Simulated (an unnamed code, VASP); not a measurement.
## One calculation of SrAgI3, two programs

```
Sr Ag I
1.0
     6.95367    0.00000    0.00000
    -3.47684    6.02206    0.00000
     0.00000    0.00000    6.44711
Sr Ag I
1 1 3
Direct
  0.00000 0.00000 0.50000
  0.00000 0.00000 0.00000
  0.50000 0.00000 0.50000
  0.00000 0.50000 0.50000
  0.50000 0.50000 0.50000
```

Alike in both runs: task relaxation of cell and atoms; functional PBE; k mesh 3 × 3 × 4; occupations gaussian, width 0.1 eV; no spin polarisation.

|  | VASP | unnamed code |
| --- | --- | --- |
| version | VASP 6.6.1 | unnamed code |
| potentials or method | VASP PAW PBE potentials, release 64 (Sr_sv, Ag, I) | scalar-relativistic, plane waves, PAW |
| plane-wave cutoff (eV) | 600 | 420 |
| valence electrons in the cell | 42 | 80 |

VASP gave:

* gap on the k mesh at the Fermi level, each at its own relaxed structure (eV): none
* relaxed volume (Å³/atom): 53.04
* relaxed length of the cell vector where the two differ most in proportion (Å): 6.386

Task: Which values does the unnamed code return?

Result: gap on the k mesh at the Fermi level, each at its own relaxed structure (eV): none; relaxed volume (Å³/atom): 54.00; relaxed length of the cell vector where the two differ most in proportion (Å): 6.447.

A gap of «none» marks a metal or a gap that the smearing closes. VASP's potentials hold 42 valence electrons a cell and the unnamed code's 80, so a difference there can come from the potentials and not from the codes.

Neither program's run includes spin-orbit coupling.

Time and hardware:

- unnamed code: 24 s of wall time on 1 thread of an Intel Xeon Platinum 8259CL (Skylake/Cascade Lake), started by `dft run input.yaml --threads 1 --pin off --max-ram 2560MiB --backend cpu --events-out ev --progress --plain --runs-dir out`.

Each run was timed once on a host shared with other jobs, which can slow it. The unnamed code's time covers its whole relaxation, of 2 steps. The unnamed code was a development build.
